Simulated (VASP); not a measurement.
# N (P-3m1) in VASP: single point with PBEsol+D4

Aim: the single point of N with PBEsol+D4.

All numbers are computed with VASP 6.6.1; they aren't measurements. Logs are shortened: lines on timing, memory, paths and dates and some standing lists are left out, and cuts for length are marked.

### 1 The cell of the first run

Symmetry: P-3m1, No. 164, trigonal system. Conventional cell: a = 3.221 Å, b = 3.221 Å, c = 5.076 Å, α = 90.00°, β = 90.00°, γ = 120.00°. Within 3.7 Å of N (site symmetry 3m) lie 12 N at 2.82 to 3.49 Å.

### 2 Single point, PBEsol+D4

Contents of INCAR:

```
PREC = Accurate
ENCUT = 600
EDIFF = 1E-6
ISMEAR = 1
SIGMA = 0.3
LREAL = F
LASPH = T
NELM = 120
ALGO = Normal
ISIF = 2
LWAVE = F
LCHARG = T
GGA = PS
IVDW = 13
LELF = T
LVHAR = T
NBANDS = 12
GGA_COMPAT = F
```

Contents of KPOINTS:

```
Automatic mesh
0
Gamma
  8 8 5
```

Contents of POSCAR:

```
N
1.0
    3.2214600000      0.0000000000      0.0000000000
   -1.6107300000      2.7898700000      0.0000000000
    0.0000000000      0.0000000000      5.0759700000
N
2
Direct
    0.6666666667      0.3333333333      0.7906900000
    0.3333333333      0.6666666667      0.2093100000
```

Potentials or basis: VASP PAW PBE potentials, release 64 (N).

Launch:

```sh
$ cat potpaw_PBE.64/N/POTCAR > POTCAR
$ mpirun -np 1 vasp_std > vasp.out
```

OUTCAR:

```text
PREC = Accurate
   ENCUT = 600
   EDIFF = 1E-6
   ISMEAR = 1
   LREAL = F
   LASPH = T
   NELM = 120
   ISIF = 2
   GGA = PS
   IVDW = 13

 ion  position               nearest neighbor table
   1  0.667  0.333  0.791-
   2  0.333  0.667  0.209-

  LATTYP: Found a hexagonal cell.
 ALAT       =     3.2214600000
 C/A-ratio  =     1.5756737628

  Lattice vectors:

 A1 = (   3.2214600000,   0.0000000000,   0.0000000000)
 A2 = (  -1.6107300000,   2.7898700000,   0.0000000000)
 A3 = (   0.0000000000,   0.0000000000,   5.0759700000)

Analysis of symmetry for initial positions (statically):
=====================================================================
 Subroutine PRICEL returns:
 Original cell was already a primitive cell.

 Routine SETGRP: Setting up the symmetry group for a
 hexagonal supercell.

 Subroutine GETGRP returns: Found 12 space group operations
 (whereof 12 operations were pure point group operations)
 out of a pool of 24 trial point group operations.

The static configuration has the point symmetry D_3d.

Analysis of symmetry for dynamics (positions and initial velocities):
=====================================================================
 Subroutine PRICEL returns:
 Original cell was already a primitive cell.

 Routine SETGRP: Setting up the symmetry group for a
 hexagonal supercell.

 Subroutine GETGRP returns: Found 12 space group operations
 (whereof 12 operations were pure point group operations)
 out of a pool of 24 trial point group operations.

The dynamic configuration has the point symmetry D_3d.

 Subroutine INISYM returns: Found 12 space group operations
 (whereof 12 operations are pure point group operations),
 and found     1 'primitive' translations

----------------------------------------------------------------------------------------

                                     Primitive cell

  volume of cell :      45.6200

  direct lattice vectors                    reciprocal lattice vectors
     3.221460000  0.000000000  0.000000000     0.310418258  0.179219820  0.000000000
    -1.610730000  2.789870000  0.000000000     0.000000000  0.358439641  0.000000000
     0.000000000  0.000000000  5.075970000     0.000000000  0.000000000  0.197006680

  length of vectors
     3.221460000  3.221463293  5.075970000     0.358440007  0.358439641  0.197006680

  position of ions in fractional coordinates (direct lattice)
     0.666666667  0.333333333  0.790690000
     0.333333333  0.666666667  0.209310000

[... 88 lines left out ...]
   NUPDOWN=      -1.0000    fix difference up-down
   EMIN   =  10.00;   EMAX   =-10.00  energy-range for DOS
   EFERMI =   0.00;   METHOD = LEGACY
   ISMEAR =     1;   SIGMA  =   0.30  broadening in eV -4-tet -1-fermi 0-gaus
   EFERMI_NEDOS =   21; number of points for ismear=-14 and -15
   IALGO  =     38    algorithm
   IMIX   =      4    mixing-type and parameters
     AMIX     =   0.40;   BMIX     =  1.00
     AMIX_MAG =   1.60;   BMIX_MAG =  1.00
  volume/ion in A,a.u.               =      22.81       153.93
  Fermi-wavevector in a.u.,A,eV,Ry     =   0.987089  1.865327 13.256760  0.974344
  Thomas-Fermi vector in A             =   2.118517
   LORBIT       =      0    0 simple, 1 ext, 2 COOP (PROOUT), +10 PAW based schemes
   GGA     = PS    functional components
   LHFCALC =     F    Hartree Fock is set to
   AEXX    =    0.0000 exact exchange contribution
   IVDW    =    13    specifies the selected vdW correction
   LEPSILON=     F    determine dielectric tensor
   LRPA    =     F    only Hartree local field effects (RPA)
 non-spin polarized calculation
 Methfessel and Paxton  Order N= 1 SIGMA  =   0.30
  energy-cutoff  :      600.00
  volume of cell :       45.62
 maximum number of plane-waves:      1541
 NGX is ok and might be reduce to    28

 number of electron      10.0000000 magnetization

 number of electron       9.9999999 magnetization

 Free energy of the ion-electron system (eV)
  ---------------------------------------------------
  ext. energy  EPLUGINS =         0.00000000
  ---------------------------------------------------
  free energy    TOTEN  =        -3.93607447 eV

  energy without entropy =       -3.92541200  energy(sigma->0) =       -3.93252031

 E-fermi :  -3.5455     XC(G=0):  -7.5529

 val. band max:       -3.5567641825   @ k =   0.2500   0.2500   0.0000
 cond. band min:      -3.5294293357   @ k =   0.0000   0.3750   0.4000
 fundamental gap:      0.0273348468
 Fermi energy:        -3.5454990947

 k-point     1 :       0.0000    0.0000    0.0000
  band No.  band energies     occupation
      1     -16.2804      2.00000
      2     -15.0387      2.00000
      3      -5.3520      2.00000
      4      -3.1301     -0.06463
      5      -3.1301     -0.06463
      6      -2.7112     -0.00060
      7      -2.7112     -0.00060
      8      -2.6219     -0.00012
      9       4.7137      0.00000
     10       8.7874      0.00000
     11      10.2505      0.00000
     12      15.9936      0.00000
[... 331 lines left out ...]
 k-point    24 :       0.2500    0.2500    0.2000
  band No.  band energies     occupation
      1     -15.3396      2.00000
      2     -14.9463      2.00000
      3      -4.9203      2.00000
      4      -4.7707      2.00000
      5      -4.2270      2.00604
      6      -3.4509      0.49477
      7      -3.3464      0.10693
      8      -2.9118     -0.01094
      9       7.9524      0.00000
     10       9.7906      0.00000
     11      10.3893      0.00000
     12      10.6893      0.00000

 [... further k-points ...]

------------------------ aborting loop because EDIFF is reached ----------------------------------------

  DFT-D4 for vdW energy calculation

  Edisp (eV):   -0.07173

  FORCE on cell =-STRESS in cart. coord.  units (eV):
  Direction    XX          YY          ZZ          XY          YZ          ZX
  --------------------------------------------------------------------------------------
  -------------------------------------------------------------------------------------
  Total      -4.52825    -4.52826    -6.42416     0.00000     0.00000     0.00000
  in kB    -159.03233  -159.03277  -225.61665     0.00000     0.00000     0.00000
  external pressure =     -181.23 kB  Pullay stress =        0.00 kB

 VOLUME and BASIS-vectors are now :
 -----------------------------------------------------------------------------
  energy-cutoff  :      600.00
  volume of cell :       45.62
      direct lattice vectors                 reciprocal lattice vectors
     3.221460000  0.000000000  0.000000000     0.310418258  0.179219820  0.000000000
    -1.610730000  2.789870000  0.000000000     0.000000000  0.358439641  0.000000000
     0.000000000  0.000000000  5.075970000     0.000000000  0.000000000  0.197006680

 POSITION                                       TOTAL-FORCE (eV/Angst)
 -----------------------------------------------------------------------------------
      1.61073      0.92996      4.01352         0.000000      0.000000      2.204506
     -0.00000      1.85991      1.06245        -0.000000     -0.000000     -2.204506
 -----------------------------------------------------------------------------------
    total drift:                                0.000000     -0.000000      0.000000

  FREE ENERGIE OF THE ION-ELECTRON SYSTEM (eV)
  ---------------------------------------------------
  free  energy   TOTEN  =        -4.0078043381 eV

  energy  without entropy=       -3.9971418750  energy(sigma->0) =       -4.00425018
```

OSZICAR:

```text
N       E                     dE             d eps       ncg     rms          rms(c)
DAV:   1     0.370433309622E+02    0.37043E+02   -0.50525E+03   960   0.785E+02
DAV:   2    -0.209555931264E+01   -0.39139E+02   -0.38096E+02  1468   0.153E+02
DAV:   3    -0.404980064401E+01   -0.19542E+01   -0.18974E+01  1176   0.319E+01
DAV:   4    -0.406702009489E+01   -0.17219E-01   -0.17203E-01  1052   0.337E+00
DAV:   5    -0.406713235599E+01   -0.11226E-03   -0.11225E-03  1164   0.274E-01    0.213E+00
DAV:   6    -0.394702377317E+01    0.12011E+00   -0.16914E-01  1140   0.298E+00    0.735E-01
DAV:   7    -0.393514427899E+01    0.11879E-01   -0.46397E-02  1060   0.155E+00    0.251E-01
DAV:   8    -0.393605994972E+01   -0.91567E-03   -0.15513E-03  1096   0.288E-01    0.371E-02
DAV:   9    -0.393605998122E+01   -0.31497E-07   -0.33536E-05  1004   0.490E-02    0.140E-02
DAV:  10    -0.393607347903E+01   -0.13498E-04   -0.10711E-05  1052   0.233E-02    0.400E-03
DAV:  11    -0.393607446743E+01   -0.98840E-06   -0.78243E-07   740   0.754E-03
   1 F= -.40078043E+01 E0= -.40042502E+01  d E =-.106625E-01
```

stdout:

```text
POSCAR found type information on POSCAR N
 POSCAR found :  1 types and       2 ions
 scaLAPACK will be used
 -----------------------------------------------------------------------------
|                                                                             |
|                                                                             |
|     You enforced a specific xc type in the INCAR file but a different       |
|     I HOPE YOU KNOW WHAT YOU ARE DOING!                                     |
|                                                                             |
 -----------------------------------------------------------------------------

 LDA part: xc-table for (Slater+PW92), standard interpolation
 POSCAR, INCAR and KPOINTS ok, starting setup
 FFT: planning ... GRIDC
 FFT: planning ... GRID_SOFT
 FFT: planning ... GRID
 WAVECAR not read
 entering main loop
```

Run time: 23 s. Hardware: 1 thread of Intel Xeon Platinum 8259CL at 2.50GHz (Skylake/Cascade Lake), shared host; peak memory 0.16 GiB.

What came out:

```
Free energy                : -4.0078 eV
Pressure                   : -18.1 GPa
Largest force              : 2.205 eV/Å
Band gap on the k mesh     : zero (bands 5 and 6 overlap by 0.64 eV)
Dispersion energy per atom : -0.036 eV
```

Forces on the atoms (eV/Å):
```
N    0.000  0.000  2.205
N    0.000  0.000 -2.205
```

Levels at points of the mesh, in eV from the Fermi level:
| k point | band 1 | band 2 | band 3 | band 4 | band 5 | band 6 | band 7 | band 8 | band 9 | band 10 |
| --- | --- | --- | --- | --- | --- | --- | --- | --- | --- | --- |
| (0.00, 0.00, 0.00) | -12.73 | -11.49 | -1.81 | 0.42 | 0.42 | 0.83 | 0.83 | 0.92 | 8.26 | 12.33 |
| (0.50, 0.00, 0.00) | -11.79 | -11.40 | -1.73 | -1.18 | -0.23 | -0.15 | 0.37 | 0.68 | 11.93 | 12.41 |

Caveat: the stress differs along the axes, from -23 to -16 GPa; the nearest neighbours stand farther apart than a usual bond; the PAW data sets were made with another functional, which shifts forces and pressure a little.

The gap in the log of VASP goes by the Fermi energy; the results here count the filled bands.